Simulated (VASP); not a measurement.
## LiF: elastic constants with LDA

Crystal: LiF.

```
Li F
1.0
     0.00000    1.90991    1.90991
     1.90991    0.00000    1.90991
     1.90991    1.90991    0.00000
Li F
1 1
Direct
  0.00000 0.00000 0.00000
  0.50000 0.50000 0.50000
```

```json
{
  "Program": "VASP 6.6.1",
  "Task": "elastic constants",
  "Functional": "LDA",
  "Potentials or basis": "VASP PAW LDA potentials, release 64 (Li_sv, F)",
  "Cutoff": "600 eV",
  "k mesh": "10 × 10 × 10",
  "Occupations": "gaussian, width 0.01 eV",
  "Spin": "no spin polarisation",
  "Dipole correction": "no",
  "Ions in elastic constants": "relaxed",
  "Further INCAR settings": "ALGO = Normal; EDIFF = 1e-08; NBANDS = 12; IBRION = 6; POTIM = 0.015; NSW = 1; ISIF = 3"
}
```

| Item | Value |
| --- | --- |
| Elastic constants C11, C12, C44 | 216, 60, 74 GPa |
| Voigt bulk modulus | 112 GPa |
| Highest phonon frequency at Γ, LO-TO splitting left out | 404 cm⁻¹ |

Phonon frequencies in cm⁻¹ (negative: imaginary):
```tsv
q point	frequencies
(0.000, 0.000, 0.000)	0 0 0 404 404 404
```

Elastic tensor in Voigt notation (GPa, in the Cartesian axes of the cell as first typed):
```
216  60  60   0   0   0
 60 216  60   0   0   0
 60  60 216   0   0   0
  0   0   0  74   0   0
  0   0   0   0  74   0
  0   0   0   0   0  74
```

Clamped-ion elastic tensor (GPa):
```
216  60  60   0   0   0
 60 216  60   0   0   0
 60  60 216   0   0   0
  0   0   0  74   0   0
  0   0   0   0  74   0
  0   0   0   0   0  74
```

Run time: 5.8 min on 1 thread of Intel Xeon 8259CL, with other jobs on the host, peak memory 0.21 GiB.

On the elastic constants: the cell is under a pressure of 6.3 GPa, the mean of the first three numbers on the first "in kB" line of OUTCAR. With IBRION = 6, VASP's tables follow a convention in which the nine constants of the upper-left block (C11, C12, …, C33) lack the cell's pressure, while stability, moduli and sound speeds follow from the slopes of stress against strain, which include it. So 6.3 GPa was added to those nine, and the others, such as C44, are unchanged. That makes C11 216 GPa in place of 210, and the Voigt bulk modulus 112 GPa in place of 106.

Caveat: the cell is under stress, which shifts elastic constants; the cutoff is under 1.25 times the usual one of these potentials, so pressure, stress and relaxed cells hold a basis-set (Pulay) error.
